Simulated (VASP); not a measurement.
Crystal: PbO.

```
CELL_PARAMETERS angstrom
3.15224 -0.02713 -0.02713
-0.02713 3.15224 -0.02713
-0.02713 -0.02713 3.15224
ATOMIC_POSITIONS crystal
Pb 0.00000 0.00000 0.00000
O 0.50000 0.50000 0.50000
```

This cell differs from its parent crystal: strain along [111] -2.6%.

Base run:

* Program: VASP 6.6.1
* Functional: PBE
* Potentials or basis: VASP PAW PBE potentials, release 64 (Pb_d, O)
* Cutoff: 600 eV
* k mesh: 8 × 8 × 8
* Occupations: fermi-dirac, width 0.02 eV
* Spin: no spin polarisation

Its results: band gap on the k mesh 0.42 eV (least direct gap 0.82 eV); pressure 6.3 GPa.

Task: The run is repeated on the same cell with these changes: functional from PBE to r2SCAN; cutoff from 600 eV to 660 eV. What comes out?

Result: Band gap on the k mesh 0.43 eV (least direct gap 0.51 eV); pressure 3.2 GPa.

Caveats: the cell stands under pressure; the structure was generated, so it needn't be the stable form of PbO; spin-orbit coupling is left out, which moves the levels of the heavy elements; the PAW data sets were made with another functional, which shifts forces and pressure a little (at least some runs).

A k mesh can miss the band edges.

Wall times with 2 atoms in the input: PBE single point, 27 s; r2SCAN single point, 2.3 min. They ran on one MPI rank of Intel Xeon 8481C. Launch command: `mpirun -np 1 vasp_std > vasp.out`. Each time covers all that its run computed. The hosts were shared with other jobs, which can slow a run.
